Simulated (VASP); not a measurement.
# Ag (Im-3m) in VASP: single point with PBEsol+D3(BJ)

Aim: the single point of Ag with PBEsol+D3(BJ).

All numbers are computed with VASP 6.6.1; they aren't measurements. Logs are shortened: lines on timing, memory, paths and dates and some standing lists are left out, and cuts for length are marked.

## Step 1: The cell of the first run

It takes space group Im-3m (No. 229, cubic). Conventional cell: a = 3.311 Å, b = 3.311 Å, c = 3.311 Å, α = 90.00°, β = 90.00°, γ = 90.00°. Ag (site symmetry m-3m) has 14 Ag at 2.87 to 3.31 Å within 3.8 Å.

This isn't the form of Ag at room conditions, which is fcc.

## Step 2: Single point, PBEsol+D3(BJ)

Input file INCAR:

```
SYSTEM = Ag
ALGO     = Normal         ! electronic algorithm
EDIFF    = 1E-6           ! SCF threshold, eV
ENCUT    = 500            ! plane-wave cutoff, eV
GGA      = PS             ! functional
GGA_COMPAT= .False.      
ISIF     = 2              ! what is computed and relaxed
ISMEAR   = 1              ! smearing method
IVDW     = 12             ! dispersion correction
LASPH    = .True.         ! aspherical terms in the spheres
LCHARG   = .False.        ! write CHGCAR
LREAL    = .False.        ! projectors in reciprocal space
LWAVE    = .False.        ! write WAVECAR
NBANDS   = 12             ! bands
NELM     = 120            ! most SCF steps
PREC     = Accurate       ! precision mode
SIGMA    = 0.2            ! smearing width, eV
```

Input file KPOINTS:

```
k-points
0
Gamma
  14 14 14
  0 0 0
```

Input file POSCAR:

```
Ag
1.0
   -1.6556500000      1.6556500000      1.6556500000
    1.6556500000     -1.6556500000      1.6556500000
    1.6556500000      1.6556500000     -1.6556500000
Ag
1
Direct
    0.0000000000      0.0000000000      0.0000000000
```

Potentials or basis: VASP PAW PBE potentials, release 64 (Ag).

Run with:

```
> cat potpaw_PBE.64/Ag/POTCAR > POTCAR
> mpirun -np 1 vasp_std > vasp.out
```

OUTCAR:

```text
SYSTEM = Ag
   EDIFF = 1E-6
   ENCUT = 500
   GGA = PS
   ISIF = 2
   ISMEAR = 1
   IVDW = 12
   LASPH = .True.
   LREAL = .False.
   NELM = 120
   PREC = Accurate
 IVDW          = 12

 ion  position               nearest neighbor table
   1  0.000  0.000  0.000-

  LATTYP: Found a body centered cubic cell.
 ALAT       =     3.3113000000

  Lattice vectors:

 A1 = (  -1.6556500000,   1.6556500000,   1.6556500000)
 A2 = (   1.6556500000,  -1.6556500000,   1.6556500000)
 A3 = (   1.6556500000,   1.6556500000,  -1.6556500000)

Analysis of symmetry for initial positions (statically):
=====================================================================
 Subroutine PRICEL returns:
 Original cell was already a primitive cell.

 Routine SETGRP: Setting up the symmetry group for a
 body centered cubic supercell.

 Subroutine GETGRP returns: Found 48 space group operations
 (whereof 48 operations were pure point group operations)
 out of a pool of 48 trial point group operations.

The static configuration has the point symmetry O_h .

Analysis of symmetry for dynamics (positions and initial velocities):
=====================================================================
 Subroutine PRICEL returns:
 Original cell was already a primitive cell.

 Routine SETGRP: Setting up the symmetry group for a
 body centered cubic supercell.

 Subroutine GETGRP returns: Found 48 space group operations
 (whereof 48 operations were pure point group operations)
 out of a pool of 48 trial point group operations.

The dynamic configuration has the point symmetry O_h .

 Subroutine INISYM returns: Found 48 space group operations
 (whereof 48 operations are pure point group operations),
 and found     1 'primitive' translations

----------------------------------------------------------------------------------------

                                     Primitive cell

  volume of cell :      18.1537

  direct lattice vectors                    reciprocal lattice vectors
    -1.655650000  1.655650000  1.655650000     0.000000000  0.301996195  0.301996195
     1.655650000 -1.655650000  1.655650000     0.301996195  0.000000000  0.301996195
     1.655650000  1.655650000 -1.655650000     0.301996195  0.301996195  0.000000000

  length of vectors
     2.867669920  2.867669920  2.867669920     0.427087115  0.427087115  0.427087115

[... 84 lines left out ...]
   ISIF   =      2    stress and relaxation
   ISYM   =      2    0-nonsym 1-usesym 2-fastsym
   POTIM  = 0.5000    time-step for ionic-motion
   TEBEG  =    0.0;   TEEND  =   0.0 temperature during run
   PSTRESS=    0.0 pullay stress
   NELECT =      11.0000    total number of electrons
   NUPDOWN=      -1.0000    fix difference up-down
   EMIN   =  10.00;   EMAX   =-10.00  energy-range for DOS
   EFERMI =   0.00;   METHOD = LEGACY
   ISMEAR =     1;   SIGMA  =   0.20  broadening in eV -4-tet -1-fermi 0-gaus
   EFERMI_NEDOS =   21; number of points for ismear=-14 and -15
   IALGO  =     38    algorithm
   IMIX   =      4    mixing-type and parameters
     AMIX     =   0.40;   BMIX     =  1.00
     AMIX_MAG =   1.60;   BMIX_MAG =  1.00
  volume/ion in A,a.u.               =      18.15       122.51
  Fermi-wavevector in a.u.,A,eV,Ry     =   1.385321  2.617878 26.111148  1.919115
  Thomas-Fermi vector in A             =   2.509742
   LORBIT       =      0    0 simple, 1 ext, 2 COOP (PROOUT), +10 PAW based schemes
   GGA     = PS    functional components
   LHFCALC =     F    Hartree Fock is set to
   AEXX    =    0.0000 exact exchange contribution
   IVDW    =    12    specifies the selected vdW correction
   LEPSILON=     F    determine dielectric tensor
   LRPA    =     F    only Hartree local field effects (RPA)
 non-spin polarized calculation
 Methfessel and Paxton  Order N= 1 SIGMA  =   0.20
  energy-cutoff  :      500.00
  volume of cell :       18.15
 maximum number of plane-waves:       474
 NGX is ok and might be reduce to    24

 number of electron      11.0000001 magnetization

 Free energy of the ion-electron system (eV)
  ---------------------------------------------------
  ext. energy  EPLUGINS =         0.00000000
  ---------------------------------------------------
  free energy    TOTEN  =        -3.22798252 eV

  energy without entropy =       -3.22654872  energy(sigma->0) =       -3.22750459

 E-fermi :   7.4062     XC(G=0): -12.0403

 val. band max:        7.3458508731   @ k =  -0.3571   0.4286   0.1429
 cond. band min:       7.4188118683   @ k =   0.5000   0.0000   0.0000
 fundamental gap:      0.0729609952
 Fermi energy:         7.4061838966

 k-point     1 :       0.0000    0.0000    0.0000
  band No.  band energies     occupation
      1       0.0214      2.00000
      2       2.7377      2.00000
      3       2.7377      2.00000
      4       2.7377      2.00000
      5       3.9549      2.00000
      6       3.9549      2.00000
      7      25.1039      0.00000
      8      25.1039      0.00000
      9      25.1039      0.00000
     10      30.4576      0.00000
     11      30.4576      0.00000
     12      30.4576      0.00000
[... 331 lines left out ...]
 k-point    24 :       0.3571    0.2857    0.0000
  band No.  band energies     occupation
      1       1.9334      2.00000
      2       2.5400      2.00000
      3       2.9282      2.00000
      4       3.9942      2.00000
      5       4.1536      2.00000
      6      11.0335     -0.00000
      7      11.8465      0.00000
      8      13.4980      0.00000
      9      21.1347      0.00000
     10      27.9091      0.00000
     11      28.8408      0.00000
     12      34.7028      0.00000

 [... further k-points ...]

------------------------ aborting loop because EDIFF is reached ----------------------------------------

 Edisp (eV)   -0.51139

 E8    (eV) :    -0.3392

  FORCE on cell =-STRESS in cart. coord.  units (eV):
  Direction    XX          YY          ZZ          XY          YZ          ZX
  --------------------------------------------------------------------------------------
  -------------------------------------------------------------------------------------
  Total      -1.33791    -1.33791    -1.33791     0.00000     0.00000     0.00000
  in kB    -118.07921  -118.07921  -118.07921     0.00000     0.00000     0.00000
  external pressure =     -118.08 kB  Pullay stress =        0.00 kB

 VOLUME and BASIS-vectors are now :
 -----------------------------------------------------------------------------
  energy-cutoff  :      500.00
  volume of cell :       18.15
      direct lattice vectors                 reciprocal lattice vectors
    -1.655650000  1.655650000  1.655650000     0.000000000  0.301996195  0.301996195
     1.655650000 -1.655650000  1.655650000     0.301996195  0.000000000  0.301996195
     1.655650000  1.655650000 -1.655650000     0.301996195  0.301996195  0.000000000

 POSITION                                       TOTAL-FORCE (eV/Angst)
 -----------------------------------------------------------------------------------
      0.00000      0.00000      0.00000         0.000000     -0.000000      0.000000
 -----------------------------------------------------------------------------------
    total drift:                                0.000000      0.000000     -0.000000

  FREE ENERGIE OF THE ION-ELECTRON SYSTEM (eV)
  ---------------------------------------------------
  free  energy   TOTEN  =        -3.7393758989 eV

  energy  without entropy=       -3.7379420929  energy(sigma->0) =       -3.73889796
```

OSZICAR:

```text
N       E                     dE             d eps       ncg     rms          rms(c)
DAV:   1     0.497941510027E+02    0.49794E+02   -0.52778E+03  2544   0.790E+02
DAV:   2    -0.277140352557E+01   -0.52566E+02   -0.50035E+02  2936   0.187E+02
DAV:   3    -0.355168329565E+01   -0.78028E+00   -0.77982E+00  2880   0.243E+01
DAV:   4    -0.355398950623E+01   -0.23062E-02   -0.23061E-02  2836   0.138E+00
DAV:   5    -0.355400789347E+01   -0.18387E-04   -0.18388E-04  2848   0.112E-01    0.476E+00
DAV:   6    -0.323804581883E+01    0.31596E+00   -0.13923E+00  2716   0.103E+01    0.300E+00
DAV:   7    -0.323135813985E+01    0.66877E-02   -0.48007E-03  2800   0.719E-01    0.173E+00
DAV:   8    -0.322797154676E+01    0.33866E-02   -0.66479E-04  2804   0.182E-01    0.500E-02
DAV:   9    -0.322798048005E+01   -0.89333E-05   -0.93224E-06  2736   0.238E-02    0.126E-02
DAV:  10    -0.322798255370E+01   -0.20737E-05   -0.17565E-06  2872   0.118E-02    0.104E-03
DAV:  11    -0.322798252214E+01    0.31563E-07   -0.39767E-08  1416   0.165E-03
   1 F= -.37393759E+01 E0= -.37388980E+01  d E =-.143381E-02
```

Wall time 12 s (1 thread of Intel Xeon 8481C, shared host); peak memory 0.16 GiB.

What came out:

```yaml
Free_energy: -3.7394 eV
Pressure: -11.8 GPa
Band_gap_on_the_k_mesh: zero (an odd number of electrons rules out a gap without spin polarisation)
Dispersion_energy_per_atom: -0.511 eV
```

Caveat: three body term missing; the cell stands under tension; the PAW data sets were made with another functional, which shifts forces and pressure a little.

The gap in the log of VASP goes by the Fermi energy; the results here count the filled bands.